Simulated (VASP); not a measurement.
A run of VASP 6.6.1:

POSCAR

```
Si10SnO24
1.0
   -2.5104095100      4.3481568300      5.5092742100
    5.0208190300      0.0000000000      5.5092742100
    5.0208190300      8.6963136500      0.0000000000
Si Sn O
10 1 24
Direct
    0.3937421200      0.9392589200      0.0512415500
   -0.0242015400      0.0105577500      0.2961028200
    0.5091119100      0.5034075500      0.0031497100
    0.1113730500      0.5589320400      0.4363956900
    0.5995897100      0.0776233700      0.2090229200
    0.4087522500      0.9270439300      0.5433109000
    0.9249066000      0.4271740000      0.7689003400
    0.0027633200     -0.0151819900      0.7708746200
    0.1019558200      0.5479836900      0.9428539100
    0.5895807600      0.0831631200      0.7206058800
    0.5846294700      0.4874702400      0.4543111000
    0.0954178000      0.5009195400      0.3071133200
    0.5571556600      1.0018055400      0.0896872500
    0.0567652100      0.8043369000      0.4108588300
    0.5616012600      0.3171289400      0.1372667800
    0.1805815000      0.0159976500      0.1520551700
    0.6243662500      0.6741427600      0.2749089800
    0.3138422900      0.4488459900      0.4907798300
    0.8244131600      0.9863562800      0.2156549500
    0.4414398100      0.7106696300      0.0485189400
    0.8618989100      0.1755729400      0.3804151900
    0.4447278900      0.0481161600      0.3703924400
    0.9491908100      0.4520739000      0.0703616500
    0.0946189100      0.5015881000      0.7906253300
    0.5329075700      0.9947872900      0.6179736000
    0.0746151500      0.7950939100      0.8946608500
    0.6077796000      0.3050661200      0.6505110300
    0.1730315800      0.0027475900      0.6175693500
    0.7022768700      0.5121577200      0.8616217200
    0.3368874300      0.4798444600      0.9494723500
    0.8024838400      0.9563905500      0.7543267500
    0.4719670100      0.6965316700      0.5768020600
    0.9567166000      0.1848509600      0.8223136700
    0.4178872800      0.0581953300      0.8762280700
    0.9353419500      0.5000669300      0.5962081500
```

File INCAR.step1:

```
SYSTEM = Si10SnO24
ALGO     = Normal         ! electronic algorithm
EDIFF    = 1E-5           ! SCF threshold, eV
ENCUT    = 580            ! plane-wave cutoff, eV
GGA      = PE             ! functional
GGA_COMPAT= .False.      
ISIF     = 2              ! what is computed and relaxed
ISMEAR   = -1             ! smearing method
LASPH    = .True.         ! aspherical terms in the spheres
LREAL    = Auto         
LWAVE    = .True.         ! write WAVECAR
NBANDS   = 122            ! bands
NELECT   = 202.0        
NELM     = 120            ! most SCF steps
PREC     = Accurate       ! precision mode
SIGMA    = 0.01           ! smearing width, eV
```

The input INCAR.step2:

```
SYSTEM = Si10SnO24
AEXX     = 0.1            ! exact-exchange fraction
ALGO     = Normal         ! electronic algorithm
EDIFF    = 1E-6           ! SCF threshold, eV
ENCUT    = 580            ! plane-wave cutoff, eV
GGA_COMPAT= .False.      
ISIF     = 2              ! what is computed and relaxed
ISMEAR   = -1             ! smearing method
ISTART   = 1            
LASPH    = .True.         ! aspherical terms in the spheres
LCHARG   = .True.         ! write CHGCAR
LELF     = .True.         ! ELF
LHFCALC  = .True.         ! exact exchange
LMIXTAU  = .True.       
LREAL    = Auto         
LVHAR    = .True.       
LWAVE    = .False.        ! write WAVECAR
METAGGA  = R2SCAN         ! meta-GGA
NBANDS   = 122            ! bands
NELECT   = 202.0        
NELM     = 120            ! most SCF steps
PREC     = Accurate       ! precision mode
PRECFOCK = Fast         
SIGMA    = 0.01           ! smearing width, eV
```

File KPOINTS:

```
k-points
0
Gamma
  1 1 1
  0 0 0
```

Potentials or basis: VASP PAW PBE potentials, release 64 (Si, Sn_d, O).

Command:

```console
$ cat potpaw_PBE.64/Si/POTCAR potpaw_PBE.64/Sn_d/POTCAR potpaw_PBE.64/O/POTCAR > POTCAR
$ cp INCAR.step1 INCAR
$ mpirun -np 1 vasp_gam > vasp.out
$ cp INCAR.step2 INCAR
$ mpirun -np 1 vasp_gam > vasp.out
```

Hardware: 1 thread of AMD EPYC 7R43 64-Core Processor (Zen 3), with other jobs on the host.

Task: How long does it take, and how much memory?

Result: It took 14 min on 1 thread of AMD EPYC 7R43 64-Core Processor (Zen 3) (shared host), peak memory 0.71 GiB. Counts: k points 1.
